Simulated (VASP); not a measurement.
Input of a VASP 6.6.1 run:

INCAR

```
PREC     = Accurate       # precision mode
ENCUT    = 400            # plane-wave cutoff, eV
EDIFF    = 1E-6           # SCF threshold, eV
ISMEAR   = 0              # smearing method
SIGMA    = 0.03           # smearing width, eV
LREAL    = F              # projectors in reciprocal space
LASPH    = T              # aspherical terms in the spheres
NELM     = 120            # most SCF steps
ALGO     = Normal         # electronic algorithm
ISIF     = 2              # what is computed and relaxed
LWAVE    = F              # write WAVECAR
LCHARG   = T              # write CHGCAR
LDIPOL   = T            
IDIPOL   = 3            
DIPOL    = 0.5 0.5 0.289
GGA      = RE             # functional
IVDW     = 12             # dispersion correction
LELF     = T              # ELF
LVHAR    = T            
LVACPOTAV= T            
NBANDS   = 12             # bands
GGA_COMPAT= F            
NELMDL   = -8
```

KPOINTS

```
regular mesh
0
Gamma
  12 12 1
```

The input POSCAR:

```
Sb
1.0
    4.0587742561      0.0000000000      0.0000000000
   -2.0293871280      3.5150016140      0.0000000000
    0.0000000000      0.0000000000     27.1000000030
Sb
2
Direct
    0.3333333333      0.6666666667      0.2580857521
    0.6666666667      0.3333333333      0.3194050228
```

Potentials or basis: VASP PAW PBE potentials, release 64 (Sb).

Launch:

```console
$ cat potpaw_PBE.64/Sb/POTCAR > POTCAR
$ mpirun -np 1 vasp_std > vasp.out
```

Problem. What does it give for the dispersion energy per atom?

Solution. -0.461 eV.

Problem. What does it give for the band gap on the k mesh?

Solution. 1.18 eV (least direct gap 1.69 eV).

Problem. Estimate the largest force.

Solution. 0.076 eV/Å.

Forces in eV/Å, atoms in the order of the input:
```
Sb   0.000  0.000 -0.076
Sb   0.000  0.000  0.076
```

Caveat: the PAW data sets were made with another functional, which shifts forces and pressure a little; spin-orbit coupling is left out, which moves the levels of the heavy elements.

Cost: the revPBE+D3(BJ) single point behind this (2 atoms in its input) needed 2.4 min on one MPI rank of Intel Xeon 8259CL. The host was shared, so the time is rough.
